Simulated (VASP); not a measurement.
# CoSn (P6/mmm) in VASP: relaxation of cell and atoms with PBE+D3(BJ)

Aim: the relaxation of cell and atoms of CoSn with PBE+D3(BJ).

Everything below comes from runs of VASP 6.6.1. Logs are shortened: lines on timing, memory, paths and dates and some standing lists are left out, and cuts for length are marked.

## (1) The cell of the first run

The structure is hexagonal, space group P6/mmm (No. 191). The conventional cell has a = 5.241 Å, b = 5.241 Å, c = 4.186 Å, α = 90.00°, β = 90.00°, γ = 120.00°. Co (site symmetry mmm) has 6 Sn at 2.58 to 2.62 Å and 4 Co at 2.62 Å within 3.4 Å. Within 3.4 Å of Sn (site symmetry -6m2) lie 6 Co at 2.58 Å and 3 Sn at 3.03 Å. Within 3.5 Å of Sn (site symmetry 6/mmm) lie 6 Co at 2.62 Å.

## (2) Relaxation of cell and atoms, PBE+D3(BJ)

INCAR

```
PREC = Accurate
ENCUT = 600
EDIFF = 1E-7
ISMEAR = -1
SIGMA = 0.15
LREAL = F
LASPH = T
NELM = 100
ALGO = Normal
ISIF = 3
LWAVE = F
LCHARG = F
GGA = PE
IVDW = 12
IBRION = 2
NSW = 80
EDIFFG = -0.001
```

KPOINTS

```
Automatic mesh
0
Gamma
  9 9 8
```

POSCAR

```
CoSn
1.0
    5.2407028605      0.0000000000      0.0000000000
   -2.6203514302      4.5385818109      0.0000000000
    0.0000000000      0.0000000000      4.1860752616
Co Sn
3 3
Direct
    0.0000000000      0.5000000000      0.0000000000
    0.5000000000      0.5000000000      0.0000000000
    0.5000000000      0.0000000000      0.0000000000
    0.6666666667      0.3333333333      0.5000000000
    0.3333333333      0.6666666667      0.5000000000
    0.0000000000      0.0000000000      0.0000000000
```

Potentials or basis: VASP PAW PBE potentials, release 64 (Co, Sn_d).

Started as:

```console
$ cat potpaw_PBE.64/Co/POTCAR potpaw_PBE.64/Sn_d/POTCAR > POTCAR
$ mpirun -np 1 vasp_std > vasp.out
```

OUTCAR:

```text
PREC = Accurate
   ENCUT = 600
   EDIFF = 1E-7
   ISMEAR = -1
   LREAL = F
   LASPH = T
   NELM = 100
   ISIF = 3
   GGA = PE
   IVDW = 12
   IBRION = 2
   NSW = 80
   EDIFFG = -0.001
 IVDW          = 12

 ion  position               nearest neighbor table
   1  0.000  0.500  0.000-   4 2.58   5 2.58   4 2.58   5 2.58   6 2.62   6 2.62   2 2.62   2 2.62
                             3 2.62   3 2.62
   2  0.500  0.500  0.000-   4 2.58   5 2.58   4 2.58   5 2.58   3 2.62   3 2.62   1 2.62   1 2.62
                             6 2.62   6 2.62
   3  0.500  0.000  0.000-   4 2.58   5 2.58   4 2.58   5 2.58   2 2.62   2 2.62   6 2.62   6 2.62
                             1 2.62   1 2.62
   4  0.667  0.333  0.500-   3 2.58   3 2.58   1 2.58   1 2.58   2 2.58   2 2.58   5 3.03   5 3.03
                             5 3.03   6 3.68   6 3.68   6 3.68   6 3.68   6 3.68   6 3.68
   5  0.333  0.667  0.500-   3 2.58   3 2.58   1 2.58   1 2.58   2 2.58   2 2.58   4 3.03   4 3.03
                             4 3.03   6 3.68   6 3.68   6 3.68   6 3.68   6 3.68   6 3.68
   6  0.000  0.000  0.000-   1 2.62   1 2.62   3 2.62   3 2.62   2 2.62   2 2.62   5 3.68   4 3.68
                             5 3.68   4 3.68   4 3.68   4 3.68   5 3.68   5 3.68   4 3.68   5 3.68

  LATTYP: Found a hexagonal cell.
 ALAT       =     5.2407028605
 C/A-ratio  =     0.7987621838

  Lattice vectors:

 A1 = (   5.2407028605,   0.0000000000,   0.0000000000)
 A2 = (  -2.6203514302,   4.5385818109,   0.0000000000)
 A3 = (   0.0000000000,   0.0000000000,   4.1860752616)

Analysis of symmetry for initial positions (statically):
=====================================================================
 Subroutine PRICEL returns:
 Original cell was already a primitive cell.

 Routine SETGRP: Setting up the symmetry group for a
 hexagonal supercell.

 Subroutine GETGRP returns: Found 24 space group operations
 (whereof 24 operations were pure point group operations)
 out of a pool of 24 trial point group operations.

The static configuration has the point symmetry D_6h.

Analysis of symmetry for dynamics (positions and initial velocities):
=====================================================================
 Subroutine PRICEL returns:
 Original cell was already a primitive cell.

 Routine SETGRP: Setting up the symmetry group for a
 hexagonal supercell.

 Subroutine GETGRP returns: Found 24 space group operations
 (whereof 24 operations were pure point group operations)
 out of a pool of 24 trial point group operations.

The dynamic configuration has the point symmetry D_6h.

 Subroutine INISYM returns: Found 24 space group operations
 (whereof 24 operations are pure point group operations),
 and found     1 'primitive' translations

----------------------------------------------------------------------------------------

                                     Primitive cell

  volume of cell :      99.5673

  direct lattice vectors                    reciprocal lattice vectors
     5.240702860  0.000000000  0.000000000     0.190814100  0.110166572  0.000000000
    -2.620351430  4.538581811  0.000000000     0.000000000  0.220333144  0.000000000
     0.000000000  0.000000000  4.186075262     0.000000000  0.000000000  0.238887248

  length of vectors
     5.240702860  5.240702860  4.186075262     0.220333144  0.220333144  0.238887248

  position of ions in fractional coordinates (direct lattice)
     0.000000000  0.500000000  0.000000000
     0.500000000  0.500000000  0.000000000
     0.500000000  0.000000000  0.000000000
     0.666666667  0.333333333  0.500000000
     0.333333333  0.666666667  0.500000000
     0.000000000  0.000000000  0.000000000

  ion indices of the primitive-cell ions
   primitive index   ion index
                 1           1
                 2           2
                 3           3
                 4           4
                 5           5
                 6           6

----------------------------------------------------------------------------------------

 KPOINTS: Automatic mesh

Automatic generation of k-mesh.
 Grid dimensions read from file:
 generate k-points for:    9    9    8

 Generating k-lattice:

  Cartesian coordinates                     Fractional coordinates (reciprocal lattice)
     0.021201567  0.012240730  0.000000000     0.111111111  0.000000000  0.000000000
     0.000000000  0.024481460  0.000000000     0.000000000  0.111111111  0.000000000
     0.000000000  0.000000000  0.029860906     0.000000000  0.000000000  0.125000000

  Length of vectors
     0.024481460  0.024481460  0.029860906

  Shift w.r.t. Gamma in fractional coordinates (k-lattice)
     0.000000000  0.000000000  0.000000000

 Subroutine IBZKPT returns following result:
 ===========================================

 Found     60 irreducible k-points:

 Following reciprocal coordinates:
            Coordinates               Weight
  0.000000  0.000000  0.000000      1.000000
  0.111111 -0.000000  0.000000      6.000000
  0.222222  0.000000  0.000000      6.000000
  0.333333 -0.000000  0.000000      6.000000
  0.444444  0.000000  0.000000      6.000000
  0.111111  0.111111  0.000000      6.000000
[... 16 lines left out ...]
  0.333333  0.222222  0.125000     24.000000
  0.333333  0.333333  0.125000      4.000000
 [... further k-points ...]
   k-points           NKPTS =     60   k-points in BZ     NKDIM =     60   number of bands    NBANDS=     41
   number of dos      NEDOS =    301   number of ions     NIONS =      6
   total plane-waves  NPLWV =  63504
   dimension x,y,z NGX =    42 NGY =   42 NGZ =   36
   dimension x,y,z NGXF=    84 NGYF=   84 NGZF=   72
   ions per type =               3   3
   NGX,Y,Z   is equivalent  to a cutoff of  13.32, 13.32, 14.30 a.u.
   NGXF,Y,Z  is equivalent  to a cutoff of  26.65, 26.65, 28.59 a.u.
 SYSTEM =  unknown system
   PREC   = accura    normal or accurate (medium, high low for compatibility)
   ISTART =      0    job   : 0-new  1-cont  2-samecut
   ICHARG =      2    charge: 1-file 2-atom 10-const
   ISPIN  =      1    spin polarized calculation?
   LNONCOLLINEAR =      F non collinear calculations
   LSORBIT =      F    spin-orbit coupling
   LASPH  =      T    aspherical Exc in radial PAW
   ENCUT  =  600.0 eV  44.10 Ry    6.64 a.u.  10.47 10.47  8.36*2*pi/ulx,y,z
   NELM   =    100;   NELMIN=  2; NELMDL= -5     # of ELM steps
   EDIFF  = 0.1E-06   stopping-criterion for ELM
   LREAL  =      F    real-space projection
   EDIFFG = -.1E-02   stopping-criterion for IOM
   NSW    =     80    number of steps for IOM
   IBRION =      2    ionic relax: 0-MD 1-quasi-New 2-CG
   NFREE  =      1    steps in history (QN), initial steepest desc. (CG)
   ISIF   =      3    stress and relaxation
   ISYM   =      2    0-nonsym 1-usesym 2-fastsym
   POTIM  = 0.5000    time-step for ionic-motion
   TEBEG  =    0.0;   TEEND  =   0.0 temperature during run
   PSTRESS=    0.0 pullay stress
   NELECT =      69.0000    total number of electrons
   NUPDOWN=      -1.0000    fix difference up-down
   EMIN   =  10.00;   EMAX   =-10.00  energy-range for DOS
   EFERMI =   0.00;   METHOD = LEGACY
   ISMEAR =    -1;   SIGMA  =   0.15  broadening in eV -4-tet -1-fermi 0-gaus
   EFERMI_NEDOS =   21; number of points for ismear=-14 and -15
   IALGO  =     38    algorithm
   IMIX   =      4    mixing-type and parameters
     AMIX     =   0.40;   BMIX     =  1.00
     AMIX_MAG =   1.60;   BMIX_MAG =  1.00
  volume/ion in A,a.u.               =      16.59       111.99
  Fermi-wavevector in a.u.,A,eV,Ry     =   1.448724  2.737691 28.555919  2.098801
  Thomas-Fermi vector in A             =   2.566532
   LORBIT       =      0    0 simple, 1 ext, 2 COOP (PROOUT), +10 PAW based schemes
   GGA     = PE    functional components
   LHFCALC =     F    Hartree Fock is set to
   AEXX    =    0.0000 exact exchange contribution
   IVDW    =    12    specifies the selected vdW correction
   LEPSILON=     F    determine dielectric tensor
   LRPA    =     F    only Hartree local field effects (RPA)
 conjugate gradient relaxation of ions
 non-spin polarized calculation
  energy-cutoff  :      600.00
  volume of cell :       99.57
 maximum number of plane-waves:      3348
 NGX is ok and might be reduce to    42

--------------------------------------- Ionic step        1  -------------------------------------------

 number of electron      69.0000020 magnetization

 Free energy of the ion-electron system (eV)
  ---------------------------------------------------
  ext. energy  EPLUGINS =         0.00000000
  ---------------------------------------------------
  free energy    TOTEN  =       -33.35396348 eV

  energy without entropy =      -33.01273321  energy(sigma->0) =      -33.18334834

------------------------ aborting loop because EDIFF is reached ----------------------------------------

 Edisp (eV)   -2.60629

 E8    (eV) :    -1.2109

  FORCE on cell =-STRESS in cart. coord.  units (eV):
  Direction    XX          YY          ZZ          XY          YZ          ZX
  --------------------------------------------------------------------------------------
  -------------------------------------------------------------------------------------
  Total      -0.10481    -0.10481     0.72922    -0.00000    -0.00000     0.00000
  in kB      -1.68654    -1.68654    11.73417    -0.00000    -0.00000     0.00000
  external pressure =        2.79 kB  Pullay stress =        0.00 kB
[... 245 lines left out ...]
  energy  without entropy=      -35.6147466382  energy(sigma->0) =      -35.78850488

--------------------------------------- Ionic step        7  -------------------------------------------

 number of electron      69.0000021 magnetization

 Free energy of the ion-electron system (eV)
  ---------------------------------------------------
  ext. energy  EPLUGINS =         0.00000000
  ---------------------------------------------------
  free energy    TOTEN  =       -33.36169712 eV

  energy without entropy =      -33.01419941  energy(sigma->0) =      -33.18794827

 E-fermi :  10.2475     XC(G=0): -11.8636

 val. band max:       10.2251645486   @ k =   0.3333   0.2222   0.2500
 cond. band min:      10.2796502881   @ k =   0.0000   0.0000   0.3750
 fundamental gap:      0.0544857396
 Fermi energy:        10.2475264464

 k-point     1 :       0.0000    0.0000    0.0000
  band No.  band energies     occupation
      1     -11.3353      2.00000
      2     -11.2252      2.00000
      3     -11.2252      2.00000
      4     -11.2242      2.00000
      5     -11.2242      2.00000
      6     -11.1310      2.00000
[... 1045 lines left out ...]
     40      14.7035      0.00000
     41      14.7035      0.00000

 [... further k-points ...]

------------------------ aborting loop because EDIFF is reached ----------------------------------------

 Edisp (eV)   -2.60057

 E8    (eV) :    -1.2082

  FORCE on cell =-STRESS in cart. coord.  units (eV):
  Direction    XX          YY          ZZ          XY          YZ          ZX
  --------------------------------------------------------------------------------------
  -------------------------------------------------------------------------------------
  Total       0.00481     0.00481    -0.00452     0.00000     0.00000     0.00000
  in kB       0.07729     0.07729    -0.07253     0.00000     0.00000     0.00000
  external pressure =        0.03 kB  Pullay stress =        0.00 kB
[... 21 lines left out ...]
  FREE ENERGIE OF THE ION-ELECTRON SYSTEM (eV)
  ---------------------------------------------------
  free  energy   TOTEN  =       -35.9622659623 eV

  energy  without entropy=      -35.6147682433  energy(sigma->0) =      -35.78851710

 reached required accuracy - stopping structural energy minimisation
```

Run time: 12 min. Hardware: 1 thread of Intel Xeon 6975P-C (Granite Rapids), shared host; peak memory 0.42 GiB.

Results:

| Quantity | Value |
| --- | --- |
| Free energy | -35.9623 eV |
| Relaxed volume | 16.63 Å³/atom |
| Relaxed cell | a = 5.232 Å, b = 5.232 Å, c = 4.208 Å, α = 90.00°, β = 90.00°, γ = 120.00° |
| Space group after relaxing (to 0.1 Å) | P6/mmm (No. 191) |
| Energy gained by relaxing | 0.3 meV/atom |
| Ionic steps | 7 |
| Pressure after relaxing | 0.0 GPa |
| Band gap on the k mesh | zero (an odd number of electrons rules out a gap without spin polarisation) |
| Dispersion energy per atom | -0.433 eV |

Step by step:
| step | energy change (eV) | largest force (eV/Å) | pressure (GPa) | volume (Å³) |
| --- | --- | --- | --- | --- |
| 1 | 0.0000 | 0.0000 | 0.28 | 99.57 |
| 2 | -0.0018 | 0.0000 | -0.28 | 99.98 |
| 3 | -0.0019 | 0.0000 | -0.19 | 99.92 |
| 4 | -0.0019 | 0.0000 | -0.22 | 99.93 |
| 5 | -0.0019 | 0.0000 | 0.16 | 99.66 |
| 6 | -0.0020 | 0.0000 | -0.03 | 99.80 |
| 7 | -0.0020 | 0.0000 | 0.00 | 99.78 |

Final structure:
```
Co Sn
1.0
     5.23235    0.00000    0.00000
    -2.61618    4.53135    0.00000
     0.00000    0.00000    4.20833
Co Sn
3 3
Direct
  0.00000 0.50000 0.00000
  0.50000 0.50000 0.00000
  0.50000 0.00000 0.00000
  0.66667 0.33333 0.50000
  0.33333 0.66667 0.50000
  0.00000 0.00000 0.00000
```

Caveat: spin-orbit coupling is left out, which moves the levels of the heavy elements; the run has no spin polarisation.

The gap in the log of VASP goes by the Fermi energy; the results here count the filled bands.